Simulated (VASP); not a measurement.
# BN (R3m) in VASP: a series of runs, part 2 of 2

VASP 6.6.1. The steps go on from the part before.

## (3) Single point, PBE

File INCAR:

```
ALGO = Normal ; EDIFF = 1E-6
ENCUT = 600 ; GGA = PE
GGA_COMPAT = False ; ISIF = 2
ISMEAR = 0 ; LASPH = True
LCHARG = True ; LELF = True
LREAL = False ; LVHAR = True
LWAVE = False ; NBANDS = 11
NELM = 120 ; PREC = Accurate
SIGMA = 0.01
```

File KPOINTS:

```
k-points
0
Gamma
  9 9 9
```

File POSCAR:

```
BN
1.0
    0.0210343300      1.8058964443      1.8058964443
    1.8058964443      0.0210343300      1.8058964443
    1.8058964443      1.8058964443      0.0210343300
B N
1 1
Direct
    0.0001275563      0.0001275563      0.0001275563
    0.2498724437      0.2498724437      0.2498724437
```

Potentials or basis: VASP PAW PBE potentials, release 64 (B, N).

Launch:

```console
$ cat potpaw_PBE.64/B/POTCAR potpaw_PBE.64/N/POTCAR > POTCAR
$ mpirun -np 1 vasp_std > vasp.out
```

It took 10 s on 1 thread of Intel Xeon 8481C, shared host; peak memory 0.12 GiB.

It converged, with:

```yaml
Free_energy: -17.4352 eV
Pressure: 11.3 GPa
Largest_force: 0.005 eV/Å
Band_gap_on_the_k_mesh: 4.60 eV (least direct gap 8.50 eV)
```

Forces on the atoms (eV/Å):
```
B    0.003  0.003  0.003
N   -0.003 -0.003 -0.003
```

Stress tensor (GPa, compression positive):
```
11.27 -5.53 -5.53
-5.53 11.27 -5.53
-5.53 -5.53 11.27
```

Levels at points of the mesh, in eV from the valence-band top:
```csv
k point,band 2,band 3,band 4,band 5,band 6,band 7
"(0.00, 0.00, 0.00)",-0.11,0.00,0.00,8.50,9.04,9.04
```

Caveat: the cell stands under pressure. A k mesh can miss the band edges.

## (4) Single point, PBE (strained cell)

File INCAR:

```
SYSTEM = BN
  PREC = Accurate
  ENCUT = 600
  EDIFF = 1E-6
  ISMEAR = 0
  SIGMA = 0.02
  LREAL = .False.
  LASPH = .True.
  NELM = 120
  ALGO = Normal
  ISIF = 2
  LWAVE = .False.
  LCHARG = .False.
  GGA = PE
  NBANDS = 11
  GGA_COMPAT = .False.
```

File KPOINTS:

```
Automatic mesh
0
Gamma
  9 9 9
  0 0 0
```

File POSCAR:

```
BN
1.0
    0.0216603360      1.8065224504      1.8065224504
    1.8065224504      0.0216603360      1.8065224504
    1.8065224504      1.8065224504      0.0216603360
B N
1 1
Direct
    0.0001275563      0.0001275563      0.0001275563
    0.2498724437      0.2498724437      0.2498724437
```

Launch:

```console
$ cat potpaw_PBE.64/B/POTCAR potpaw_PBE.64/N/POTCAR > POTCAR
$ mpirun -np 1 vasp_std > vasp.out
```

It took 8.3 s on 1 thread of Intel Xeon (Emerald Rapids), shared host; peak memory 0.12 GiB.

It converged, with:

```
Free energy            : -17.4352 eV
Pressure               : 11.1 GPa
Largest force          : 0.005 eV/Å
Band gap on the k mesh : 4.59 eV (least direct gap 8.48 eV)
```

Forces in eV/Å, atoms in the order of the input:
```
B    0.003  0.003  0.003
N   -0.003 -0.003 -0.003
```

Stress tensor (GPa, compression positive):
```
11.06 -5.69 -5.69
-5.69 11.06 -5.69
-5.69 -5.69 11.06
```

Levels at points of the mesh, in eV from the valence-band top:
```csv
k point,band 1,band 2,band 3,band 4,band 5,band 6,band 7,band 8,band 9
"(0.00, 0.00, 0.00)",-20.49,-0.11,0.00,0.00,8.48,9.04,9.04,10.73,25.09
```

Caveat: the cell differs from its parent crystal (strained cell); the cell stands under pressure. A k mesh can miss the band edges.

## (5) Relaxation of the atoms, PBE (strained cell)

File INCAR:

```
  PREC = Accurate
  ENCUT = 520
  EDIFF = 1E-7
  ISMEAR = 0
  SIGMA = 0.02
  LREAL = F
  LASPH = T
  NELM = 120
  ALGO = Normal
  ISIF = 2
  LWAVE = F
  LCHARG = F
  GGA = PE
  IBRION = 2
  NSW = 60
  EDIFFG = -0.002
  GGA_COMPAT = F
  NELMIN = 4
```

File KPOINTS:

```
Automatic mesh
0
Gamma
  9 9 9
```

File POSCAR:

```
BN
1.0
    0.0210343300      1.8058964443      1.8058964443
    1.8058964443      0.0210343300      1.8058964443
    1.8058964443      1.8058964443      0.0210343300
B N
1 1
Direct
    0.0001275563      0.0001275563      0.0001275563
    0.2498724437      0.2498724437      0.2498724437
```

Potentials or basis: VASP PAW PBE potentials, release 64 (B, N).

Launch:

```console
$ cat potpaw_PBE.64/B/POTCAR potpaw_PBE.64/N/POTCAR > POTCAR
$ mpirun -np 1 vasp_std > vasp.out
```

OUTCAR:

```text
PREC = Accurate
   ENCUT = 520
   EDIFF = 1E-7
   ISMEAR = 0
   LREAL = F
   LASPH = T
   NELM = 120
   ISIF = 2
   GGA = PE
   IBRION = 2
   NSW = 60
   EDIFFG = -0.002
   NELMIN = 4

 ion  position               nearest neighbor table
   1  0.000  0.000  0.000-   2 1.55   2 1.55   2 1.55   2 1.57
   2  0.250  0.250  0.250-   1 1.55   1 1.55   1 1.55   1 1.57

  LATTYP: Found a trigonal (rhomboedric) cell.
 ALAT       =     2.5540098626
 COS(alpha) =     0.5116128794

  Lattice vectors:

 A1 = (   0.0210343300,   1.8058964443,   1.8058964443)
 A2 = (   1.8058964443,   0.0210343300,   1.8058964443)
 A3 = (   1.8058964443,   1.8058964443,   0.0210343300)

Analysis of symmetry for initial positions (statically):
=====================================================================
 Subroutine PRICEL returns:
 Original cell was already a primitive cell.

 Routine SETGRP: Setting up the symmetry group for a
 trigonal (rhombohedral) supercell.

 Subroutine GETGRP returns: Found  6 space group operations
[... 174 lines left out ...]
  Total        0.8336102      0.8336102      0.8336102     -0.4000528     -0.4000528     -0.4000528
  in kB      115.4036442    115.4036442    115.4036442    -55.3826565    -55.3826565    -55.3826565
  external PRESSURE =     115.4036442 kB  Pullay stress =       0.0000000 kB
[... 59 lines left out ...]
--------------------------------------- Ionic step        3  -------------------------------------------

 number of electron       7.9999998 magnetization

 Free energy of the ion-electron system (eV)
  ---------------------------------------------------
  ext. energy  EPLUGINS =         0.00000000
  ---------------------------------------------------
  free energy    TOTEN  =       -17.43153482 eV

  energy without entropy =      -17.43153482  energy(sigma->0) =      -17.43153482

 E-fermi :   7.8406     XC(G=0): -12.9224

 val. band max:        7.6907118339   @ k =   0.0000   0.0000   0.0000
 cond. band min:      12.2854273624   @ k =   0.4444   0.4444  -0.0000
 fundamental gap:      4.5947155285
 Fermi energy:         7.8406451427

 k-point     1 :       0.0000    0.0000    0.0000
  band No.  band energies     occupation
      1     -12.8092      2.00000
      2       7.5823      2.00000
      3       7.6907      2.00000
      4       7.6907      2.00000
      5      16.1929      0.00000
      6      16.7247      0.00000
      7      16.7247      0.00000
      8      18.4191      0.00000
[... 243 lines left out ...]
 k-point    24 :       0.4444    0.4444   -0.0000
  band No.  band energies     occupation
      1      -7.4863      2.00000
      2      -0.9324      2.00000
      3       2.6413      2.00000
      4       2.8652      2.00000
      5      12.2854      0.00000
      6      17.1258      0.00000
      7      25.5222      0.00000
      8      25.5687      0.00000

 [... further k-points ...]

------------------------ aborting loop because EDIFF is reached ----------------------------------------

  FORCE on cell =-STRESS in cart. coord.  units (eV):
  Direction    XX          YY          ZZ          XY          YZ          ZX
  --------------------------------------------------------------------------------------
  -------------------------------------------------------------------------------------
  Total        0.8334240      0.8334240      0.8334240     -0.3998776     -0.3998776     -0.3998776
  in kB      115.3778650    115.3778650    115.3778650    -55.3584063    -55.3584063    -55.3584063
  external PRESSURE =     115.3778650 kB  Pullay stress =       0.0000000 kB
[... 17 lines left out ...]
  FREE ENERGIE OF THE ION-ELECTRON SYSTEM (eV)
  ---------------------------------------------------
  free  energy   TOTEN  =       -17.4315348199 eV

  energy  without entropy=      -17.4315348199  energy(sigma->0) =      -17.43153482

 reached required accuracy - stopping structural energy minimisation
```

Run time: 14 s. Hardware: 1 thread of Intel Xeon 8481C, shared host; peak memory 0.12 GiB.

What came out:

```
Free energy               : -17.4315 eV
Energy gained by relaxing : 0.0 meV/atom
Ionic steps               : 3
Pressure after relaxing   : 11.5 GPa
Band gap on the k mesh    : 4.59 eV (least direct gap 8.50 eV)
```

Final structure:
```cif
data_structure
_symmetry_space_group_name_H-M 'P 1'
_symmetry_Int_Tables_number 1
_cell_length_a 2.5540
_cell_length_b 2.5540
_cell_length_c 2.5540
_cell_angle_alpha 59.229
_cell_angle_beta 59.229
_cell_angle_gamma 59.229
_cell_volume 11.57
loop_
_atom_site_label
_atom_site_type_symbol
_atom_site_fract_x
_atom_site_fract_y
_atom_site_fract_z
_atom_site_occupancy
B1 B 0.00014 0.00014 0.00014 1
N1 N 0.24986 0.24986 0.24986 1
```

Caveat: the cell differs from its parent crystal (strained cell). A k mesh can miss the band edges.

## (6) The runs side by side

```tsv
task	cell	cutoff (eV)	smearing	gap on the mesh (eV)	pressure (GPa)
single point	a = 2.554 Å, angles 59.2°, 2 atoms	600	gaussian 0.01 eV	4.60	11.3
single point	a = 2.555 Å, angles 59.2°, 2 atoms	600	gaussian 0.02 eV	4.59	11.1
relaxation of the atoms	atoms relaxed from a = 2.554 Å, angles 59.2°, 2 atoms	520	gaussian 0.02 eV	4.59	11.5
```

Alike in all rows: level PBE; potentials or basis VASP PAW PBE potentials, release 64 (B, N); no spin polarisation; k mesh 9 × 9 × 9.

Caveats: the cell stands under pressure (at least some runs).

Absolute energies hang on the potentials; compare differences alone.
